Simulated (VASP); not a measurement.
# Zn3Cd2Se5 in VASP: further runs, part 2 of 2

VASP 6.6.1. Earlier steps stand in the parts before.

## 3. Single point, PBE

This run uses another cell than the first one, of 25.93 Å³/atom.

File INCAR:

```
SYSTEM = Zn3Cd2Se5
  ALGO = Normal
  EDIFF = 1E-6
  ENCUT = 520
  GGA = PE
  ISIF = 2
  ISMEAR = 0
  LASPH = .TRUE.
  LCHARG = .TRUE.
  LELF = .TRUE.
  LREAL = .FALSE.
  LVHAR = .TRUE.
  LWAVE = .FALSE.
  NBANDS = 56
  NELM = 80
  PREC = Accurate
  SIGMA = 0.1
```

File KPOINTS:

```
k-points
0
G
  4 4 4
  0 0 0
```

File POSCAR:

```
Zn3Cd2Se5
1.0
    0.0010576030     -4.1806985586      0.0005731690
    4.1814630657     -0.0010041539      0.0008982379
   -2.0892737095      2.0886396007     14.8337566981
Zn Cd Se
3 2 5
Direct
    0.4072786495      0.4071691277      0.8140733076
    0.0001127125      0.0000181702     -0.0000106797
    0.5927004872      0.5929512670      0.1859166255
    0.8058344519      0.8051882537      0.6106447397
    0.1942858384      0.1943864864      0.3893456762
    0.3612242968      0.8610949531      0.7218085738
    0.9536915360      0.4536923926      0.9071058657
    0.5464417947      0.0465020150      0.0928986341
    0.1387872802      0.6389988330      0.2782073902
    0.7496429527      0.2499985012      0.5000098668
```

Potentials or basis: VASP PAW PBE potentials, release 64 (Zn, Cd, Se).

The run is started by

```console
$ cat potpaw_PBE.64/Zn/POTCAR potpaw_PBE.64/Cd/POTCAR potpaw_PBE.64/Se/POTCAR > POTCAR
$ mpirun -np 1 vasp_std > vasp.out
```

OUTCAR:

```text
SYSTEM = Zn3Cd2Se5
   EDIFF = 1E-6
   ENCUT = 520
   GGA = PE
   ISIF = 2
   ISMEAR = 0
   LASPH = .TRUE.
   LREAL = .FALSE.
   NELM = 80
   PREC = Accurate

 ion  position               nearest neighbor table
   1  0.407  0.407  0.814-   6 2.50   6 2.50   7 2.50   7 2.50
   2  0.000  0.000  1.000-   8 2.50   7 2.50   8 2.50   7 2.50
   3  0.593  0.593  0.186-   9 2.50   9 2.50   8 2.50   8 2.51
   4  0.806  0.805  0.611-  10 2.66  10 2.66   6 2.66   6 2.66
   5  0.194  0.194  0.389-  10 2.66  10 2.66   9 2.66   9 2.66
   6  0.361  0.861  0.722-   1 2.50   1 2.50   4 2.66   4 2.66
   7  0.954  0.454  0.907-   2 2.50   2 2.50   1 2.50   1 2.50
   8  0.546  0.047  0.093-   2 2.50   2 2.50   3 2.50   3 2.51
   9  0.139  0.639  0.278-   3 2.50   3 2.50   5 2.66   5 2.66
  10  0.750  0.250  0.500-   5 2.66   4 2.66   4 2.66   5 2.66

  LATTYP: Found a base centered monoclinic cell.
 ALAT       =    61.9263319961
 B/A-ratio  =     0.0954599303
 C/A-ratio  =     0.2442429900
 COS(beta)  =    -0.9956030981

  Lattice vectors:

 A1 = (   4.1796050220,  -8.3579777600, -29.6669402272)
 A2 = (   8.3600104847,  -4.1782833553, -29.6666151583)
 A3 = (  -2.0892737095,   2.0886396007,  14.8337566981)

Analysis of symmetry for initial positions (statically):
=====================================================================
 Subroutine PRICEL returns:
 Original cell was already a primitive cell.

 Routine SETGRP: Setting up the symmetry group for a
 base centered monoclinic supercell.

 Subroutine GETGRP returns: Found  1 space group operations
 (whereof  1 operations were pure point group operations)
 out of a pool of  4 trial point group operations.

The static configuration has the point symmetry C_1 .

Analysis of symmetry for dynamics (positions and initial velocities):
=====================================================================
 Subroutine PRICEL returns:
 Original cell was already a primitive cell.

 Routine SETGRP: Setting up the symmetry group for a
 base centered monoclinic supercell.

 Subroutine GETGRP returns: Found  1 space group operations
 (whereof  1 operations were pure point group operations)
 out of a pool of  4 trial point group operations.

The dynamic configuration has the point symmetry C_1 .

 Subroutine INISYM returns: Found  1 space group operations
 (whereof  1 operations are pure point group operations),
 and found     1 'primitive' translations

----------------------------------------------------------------------------------------

                                     Primitive cell

  volume of cell :     259.3282

  direct lattice vectors                    reciprocal lattice vectors
     0.001057603 -4.180698559  0.000573169    -0.000064673 -0.239189876  0.033669578
     4.181463066 -0.001004154  0.000898238     0.239143525  0.000065113  0.033673215
    -2.089273710  2.088639601 14.833756698    -0.000014479  0.000009238  0.067410466

  length of vectors
     4.180698732  4.181463283 15.125072489     0.241548011  0.241502620  0.067410468

  position of ions in fractional coordinates (direct lattice)
     0.407278650  0.407169128  0.814073308
[... 56 lines left out ...]
  0.500000  0.250000  0.000000      2.000000
[... 16 lines left out ...]
 -0.000000 -0.250000  0.250000      2.000000
  0.250000 -0.250000  0.250000      2.000000
 [... further k-points ...]
   k-points           NKPTS =     36   k-points in BZ     NKDIM =     36   number of bands    NBANDS=     56
   number of dos      NEDOS =    301   number of ions     NIONS =     10
   total plane-waves  NPLWV = 114688
   dimension x,y,z NGX =    32 NGY =   32 NGZ =  112
   dimension x,y,z NGXF=    64 NGYF=   64 NGZF=  224
   ions per type =               3   2   5
   NGX,Y,Z   is equivalent  to a cutoff of  12.72, 12.72, 12.31 a.u.
   NGXF,Y,Z  is equivalent  to a cutoff of  25.45, 25.45, 24.62 a.u.
 SYSTEM =  Zn3Cd2Se5
   PREC   = accura    normal or accurate (medium, high low for compatibility)
   ISTART =      0    job   : 0-new  1-cont  2-samecut
   ICHARG =      2    charge: 1-file 2-atom 10-const
   ISPIN  =      1    spin polarized calculation?
   LNONCOLLINEAR =      F non collinear calculations
   LSORBIT =      F    spin-orbit coupling
   LASPH  =      T    aspherical Exc in radial PAW
   ENCUT  =  520.0 eV  38.22 Ry    6.18 a.u.   7.77  7.77 28.12*2*pi/ulx,y,z
   NELM   =     80;   NELMIN=  2; NELMDL= -5     # of ELM steps
   EDIFF  = 0.1E-05   stopping-criterion for ELM
   LREAL  =      F    real-space projection
   EDIFFG = 0.1E-04   stopping-criterion for IOM
   NSW    =      0    number of steps for IOM
   IBRION =     -1    ionic relax: 0-MD 1-quasi-New 2-CG
   NFREE  =      0    steps in history (QN), initial steepest desc. (CG)
   ISIF   =      2    stress and relaxation
   ISYM   =      2    0-nonsym 1-usesym 2-fastsym
   POTIM  = 0.5000    time-step for ionic-motion
   TEBEG  =    0.0;   TEEND  =   0.0 temperature during run
   PSTRESS=    0.0 pullay stress
   NELECT =      90.0000    total number of electrons
   NUPDOWN=      -1.0000    fix difference up-down
   EMIN   =  10.00;   EMAX   =-10.00  energy-range for DOS
   EFERMI =   0.00;   METHOD = LEGACY
   ISMEAR =     0;   SIGMA  =   0.10  broadening in eV -4-tet -1-fermi 0-gaus
   EFERMI_NEDOS =   21; number of points for ismear=-14 and -15
   IALGO  =     38    algorithm
   IMIX   =      4    mixing-type and parameters
     AMIX     =   0.40;   BMIX     =  1.00
     AMIX_MAG =   1.60;   BMIX_MAG =  1.00
  volume/ion in A,a.u.               =      25.93       175.00
  Fermi-wavevector in a.u.,A,eV,Ry     =   1.150462  2.174059 18.008177  1.323564
  Thomas-Fermi vector in A             =   2.287126
   LORBIT       =      0    0 simple, 1 ext, 2 COOP (PROOUT), +10 PAW based schemes
   GGA     = PE    functional components
   LHFCALC =     F    Hartree Fock is set to
   AEXX    =    0.0000 exact exchange contribution
   IVDW    =     0    specifies the selected vdW correction
   LEPSILON=     F    determine dielectric tensor
   LRPA    =     F    only Hartree local field effects (RPA)
 non-spin polarized calculation
 Gauss-broadening in eV      SIGMA  =   0.10
  energy-cutoff  :      520.00
  volume of cell :      259.33
 maximum number of plane-waves:      7000
   NGX = 15   NGY = 15   NGZ = 57

 number of electron      89.9999959 magnetization

 Free energy of the ion-electron system (eV)
  ---------------------------------------------------
  ext. energy  EPLUGINS =         0.00000000
  ---------------------------------------------------
  free energy    TOTEN  =       -28.88008426 eV

  energy without entropy =      -28.88008426  energy(sigma->0) =      -28.88008426

 E-fermi :   1.4122     XC(G=0):  -8.9484

 val. band max:        1.0245538215   @ k =   0.0000   0.0000   0.0000
 cond. band min:       1.7919799047   @ k =   0.0000   0.0000   0.0000
 fundamental gap:      0.7674260832
 Fermi energy:         1.4121964169

 k-point     1 :       0.0000    0.0000    0.0000
  band No.  band energies     occupation
      1     -11.8108      2.00000
      2     -11.5331      2.00000
      3     -11.3657      2.00000
      4     -11.0920      2.00000
      5     -10.9930      2.00000
      6      -6.8276      2.00000
[... 1405 lines left out ...]
     55       7.0694      0.00000
     56       7.3060      0.00000

 [... further k-points ...]

------------------------ aborting loop because EDIFF is reached ----------------------------------------

  FORCE on cell =-STRESS in cart. coord.  units (eV):
  Direction    XX          YY          ZZ          XY          YZ          ZX
  --------------------------------------------------------------------------------------
  -------------------------------------------------------------------------------------
  Total        0.3772764      0.3950558      0.3381064      0.0113320      0.0090615     -0.0132350
  in kB        2.3308827      2.4407271      2.0888837      0.0700111      0.0559835     -0.0817684
  external PRESSURE =       2.2868312 kB  Pullay stress =       0.0000000 kB

 VOLUME and BASIS-vectors are now :
 -----------------------------------------------------------------------------
  energy-cutoff  :      520.00
  volume of cell :      259.33
      direct lattice vectors                 reciprocal lattice vectors
     0.001057603 -4.180698559  0.000573169    -0.000064673 -0.239189876  0.033669578
     4.181463066 -0.001004154  0.000898238     0.239143525  0.000065113  0.033673215
    -2.089273710  2.088639601 14.833756698    -0.000014479  0.000009238  0.067410466

 POSITION                                       TOTAL-FORCE (eV/Angst)
 -----------------------------------------------------------------------------------
      0.00217     -0.00281     12.07636         0.000404     -0.000031     -0.001328
     -2.08918      2.08815     14.83360         0.000522      0.000402      0.000250
      2.09160     -2.09018      2.75871        -0.000887      0.000056      0.000992
      2.09191     -2.09434      9.05934         0.000803      0.001199     -0.005482
     -0.00042      0.00076      5.77574         0.000776     -0.000975      0.005439
      2.09296     -0.00344     10.70811        -0.000349      0.000023      0.018010
      0.00291     -2.09294     13.45674        -0.000944     -0.000098     -0.000947
      0.00093     -2.09052      1.37839         0.000279      0.000177      0.001302
      2.09085      0.00021      4.12751        -0.000471     -0.000771     -0.018129
      0.00149     -2.08994      7.41768        -0.000134      0.000017     -0.000108
 -----------------------------------------------------------------------------------
    total drift:                               -0.000036     -0.000119      0.000033

  FREE ENERGIE OF THE ION-ELECTRON SYSTEM (eV)
  ---------------------------------------------------
  free  energy   TOTEN  =       -28.8800842568 eV

  energy  without entropy=      -28.8800842559  energy(sigma->0) =      -28.88008426
```

Run time: 11 min. Hardware: 1 thread of AMD EPYC 7R13 (Zen 3), shared host; peak memory 0.57 GiB.

What came out:

* Free energy: -28.8801 eV
* Pressure: 0.2 GPa
* Largest force: 0.018 eV/Å
* Band gap on the k mesh: 0.77 eV

Forces on the atoms (eV/Å):
```
Zn   0.000  0.000 -0.001
Zn   0.001  0.000  0.000
Zn  -0.001  0.000  0.001
Cd   0.001  0.001 -0.005
Cd   0.001 -0.001  0.005
Se   0.000  0.000  0.018
Se  -0.001  0.000 -0.001
Se   0.000  0.000  0.001
Se   0.000 -0.001 -0.018
Se   0.000  0.000  0.000
```

Caveat: semilocal functionals underestimate gaps, and a narrow one can read as zero.
